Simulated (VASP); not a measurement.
Set up this calculation in VASP 6.6.1, as the native input.

| Item | Value |
| --- | --- |
| Task | single point |
| Functional | PBE |
| Potentials or basis | VASP PAW PBE potentials, release 64 (Ir, Br, F) |
| Cutoff | 600 eV |
| k mesh | 3 × 3 × 3 |
| Occupations | gaussian, width 0.15 eV |
| Spin | collinear spin |
| Starting moments | [1.0, 0.0, 0.0, 0.0] μB |
| Dipole correction | no |
| Further INCAR settings | ALGO = Normal; EDIFF = 1e-06; NBANDS = 27 |

The structure of IrBr2F lies in POSCAR:

```
IrBr2F
1.0
    3.9749308678      0.0000000000      0.0000000000
    0.0000000000      1.8157449966      6.2459619260
    0.0000000000     -1.8157449966      6.2459619260
Ir Br F
1 2 1
Direct
    0.0000000000      0.0044636597      0.0044636597
    0.5000000000      0.6519212348      0.6519212348
    0.0000000000      0.3752164873      0.3752164873
    0.5000000000      0.9683980982      0.9683980982
```

The cell was generated, and may not be a known phase.

These files were run (other wordings do the same):

INCAR

```
PREC     = Accurate       # precision mode
ENCUT    = 600            # plane-wave cutoff, eV
EDIFF    = 1E-6           # SCF threshold, eV
ISMEAR   = 0              # smearing method
SIGMA    = 0.15           # smearing width, eV
LREAL    = F              # projectors in reciprocal space
LASPH    = T              # aspherical terms in the spheres
NELM     = 200            # most SCF steps
ALGO     = Normal         # electronic algorithm
ISIF     = 2              # what is computed and relaxed
LWAVE    = F              # write WAVECAR
LCHARG   = F              # write CHGCAR
ISPIN    = 2              # spin polarisation
MAGMOM   = 1 0 0 0        # initial moments
LORBIT   = 11             # projections on sites
LMAXMIX  = 4              # l up to which the mixer works
GGA      = PE             # functional
NBANDS   = 27             # bands
GGA_COMPAT= F
```

KPOINTS

```
Automatic mesh
0
Gamma
  3 3 3
```

Potentials or basis: VASP PAW PBE potentials, release 64 (Ir, Br, F).

The run is started by

```sh
$ cat potpaw_PBE.64/Ir/POTCAR potpaw_PBE.64/Br/POTCAR potpaw_PBE.64/F/POTCAR > POTCAR
$ mpirun -np 1 vasp_std > vasp.out
```

Results of the run:

```json
{"Pressure": "0.2 GPa", "Largest force": "0.124 eV/Å", "Band gap on the k mesh": "zero (filled and empty bands overlap)", "Net moment": "0.00 μB per cell", "Valence electrons inside the program's atomic spheres": "Ir 7.81; Br 4.78, 4.80; F 6.07"}
```

Caveat: the k points lie up to 0.60 Å⁻¹ apart; spin-orbit coupling is left out, which moves the levels of the heavy elements.

It took 89 s on 1 thread of Intel Xeon 8481C, with other jobs on the host, peak memory 0.38 GiB.
